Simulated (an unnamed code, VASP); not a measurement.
**Os in VASP and in the unnamed code**

```xyz
2
Lattice="2.7175 0.0000 0.0000 -1.3588 2.3534 0.0000 0.0000 0.0000 4.2845" Properties=species:S:1:pos:R:3 pbc="T T T"
Os    0.0000    1.5690    1.0711
Os    1.3588    0.7845    3.2133
```

Alike in both runs: task single point; functional LDA; k mesh 5 × 5 × 3; occupations fermi-dirac, width 0.1 eV; no spin polarisation.

```csv
,VASP,unnamed code
version,VASP 6.6.1,unnamed code
potentials or method,"VASP PAW LDA potentials, release 64 (Os_sv_GW), cutoff 500 eV","plane waves (420 eV) with PAW, scalar-relativistic"
valence electrons in the cell,32,32
```

```tsv
	VASP	unnamed code	unnamed code less VASP
pressure (GPa)	0.5	1.3	+0.73
traceless stress, the component that is largest in VASP (GPa)	7.63	7.51	-0.112
```

LDA's correlation is that of Perdew and Zunger in VASP and of Perdew and Wang (1992) in the unnamed code.

The k mesh is coarse, so the values compare programs but aren't converged. Spin-orbit coupling is off throughout.

Cost of the runs:

|  | VASP | unnamed code |
| --- | --- | --- |
| wall time | not given | 0.32 s |
| run on | 1 core | 2 threads |
| processor | Intel Xeon Platinum 8259CL (Skylake/Cascade Lake) | Arm Neoverse V2 |
| launch command | `mpirun -np 1 vasp_std > vasp.out` | `dft run input.yaml --threads 2 --pin off --max-ram 5120MiB --backend cpu --events-out ev --progress --plain --runs-dir out` |

Each run was timed once on a host shared with other jobs, which can slow it. A time includes anything else that the run computed. The unnamed code was a development build. These times show the scale of the cost.
